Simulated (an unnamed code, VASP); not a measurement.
# Si3N4: VASP beside the unnamed code

The input POSCAR:

```
Si3N4
1.0
    7.6020000000      0.0000000000      0.0000000000
   -3.8010000000      6.5835251196      0.0000000000
    0.0000000000      0.0000000000      2.9060000000
Si N
6 8
Direct
    0.7675395721      0.1737083085      0.2482989139
    0.5938312635      0.7675395721      0.7482989139
    0.8262916915      0.5938312635      0.2482989139
    0.2324604279      0.8262916915      0.7482989139
    0.4061687365      0.2324604279      0.2482989139
    0.1737083085      0.4061687365      0.7482989139
    0.0295842581      0.3296987171      0.2482861065
    0.6998855410      0.0295842581      0.7482861065
    0.6703012829      0.6998855410      0.2482861065
    0.9704157419      0.6703012829      0.7482861065
    0.3001144590      0.9704157419      0.2482861065
    0.3296987171      0.3001144590      0.7482861065
    0.6666666667      0.3333333333      0.2481449387
    0.3333333333      0.6666666667      0.7481449387
```

The input INCAR.step1:

```
SYSTEM = Si3N4
PREC = Accurate
ENCUT = 520
ISMEAR = -1
SIGMA = 0.02
LREAL = .False.
LASPH = .True.
NELM = 60
NBANDS = 45
GGA = PE
ALGO = Normal
EDIFF = 1E-4
LWAVE = .True.
LCHARG = .False.
```

File INCAR.step2:

```
SYSTEM = Si3N4
PREC = Accurate
ENCUT = 520
EDIFF = 1E-8
ISMEAR = -1
SIGMA = 0.02
LREAL = .False.
LASPH = .True.
NELM = 60
ALGO = Normal
ISIF = 2
LWAVE = .False.
LCHARG = .False.
METAGGA = R2SCAN
LMIXTAU = .True.
LEFG = .True.
NBANDS = 45
ISTART = 1
```

File KPOINTS:

```
Automatic mesh
0
Gamma
  4 4 10
  0 0 0
```

Input for the unnamed code:

```yaml
crystal:
  lattice:
    - [7.602, 0.0, 0.0]
    - [-3.801, 6.5835251196, 0.0]
    - [0.0, 0.0, 2.906]
  atoms:
    - { symbol: Si, position: [0.7675395721, 0.1737083085, 0.2482989139] }
    - { symbol: Si, position: [0.5938312635, 0.7675395721, 0.7482989139] }
    - { symbol: Si, position: [0.8262916915, 0.5938312635, 0.2482989139] }
    - { symbol: Si, position: [0.2324604279, 0.8262916915, 0.7482989139] }
    - { symbol: Si, position: [0.4061687365, 0.2324604279, 0.2482989139] }
    - { symbol: Si, position: [0.1737083085, 0.4061687365, 0.7482989139] }
    - { symbol: "N", position: [0.0295842581, 0.3296987171, 0.2482861065] }
    - { symbol: "N", position: [0.699885541, 0.0295842581, 0.7482861065] }
    - { symbol: "N", position: [0.6703012829, 0.699885541, 0.2482861065] }
    - { symbol: "N", position: [0.9704157419, 0.6703012829, 0.7482861065] }
    - { symbol: "N", position: [0.300114459, 0.9704157419, 0.2482861065] }
    - { symbol: "N", position: [0.3296987171, 0.300114459, 0.7482861065] }
    - { symbol: "N", position: [0.6666666667, 0.3333333333, 0.2481449387] }
    - { symbol: "N", position: [0.3333333333, 0.6666666667, 0.7481449387] }
kpoints:
  mp_grid: { grid: [4, 4, 10] }
scf:
  occupations: { method: fermi_dirac, width: 0.02 }
hamiltonian:
  xc: r2scan
  pseudopotentials: { kind: paw, frozen_core: stored }
output:
  forces: true
  stress: true
  populations: true
  efg: { quadrupole_moments_barn: { "N": 0.02044 } }
```

Alike in both runs: task electric field gradients; functional r2SCAN; k mesh 4 × 4 × 10; occupations fermi-dirac, width 0.02 eV; no spin polarisation.

|  | VASP | unnamed code |
| --- | --- | --- |
| version | VASP 6.6.1 | unnamed code |
| potentials or method | VASP PAW PBE potentials, release 64 (Si, N) | plane-wave PAW, scalar-relativistic |
| plane-wave cutoff (eV) | 520 | 500 |
| valence electrons in the cell | 64 | 64 |

```tsv
	VASP	unnamed code	unnamed code less VASP
gap on the k mesh at the Fermi level (eV)	4.99	4.99	+0.001
pressure (GPa)	-0.2	-0.4	-0.22
traceless stress, the component that is largest in VASP (GPa)	-0.26	-0.26	+0.009
rms of the force components (eV/Å)	0.025	0.026	+0.0010
size of Vzz on the site where it differs most (V/Å²)	46.2	51.7	+5.48
```

VASP's potentials were made for PBE, not for r2SCAN. Atom by atom the forces differ by 0.001 eV/Å (rms over components).

Time and hardware:

- unnamed code: 35 s of wall time on 1 thread of an Intel Xeon Platinum 8259CL (Skylake/Cascade Lake), started by `dft run input.yaml --threads 1 --pin off --max-ram 3072MiB --backend cpu --events-out ev --progress --plain --runs-dir out`.

Each run was timed once on a shared host, so it is rough. A run may also have computed things that aren't shown. The unnamed code was a development build. These times show the scale of the cost.
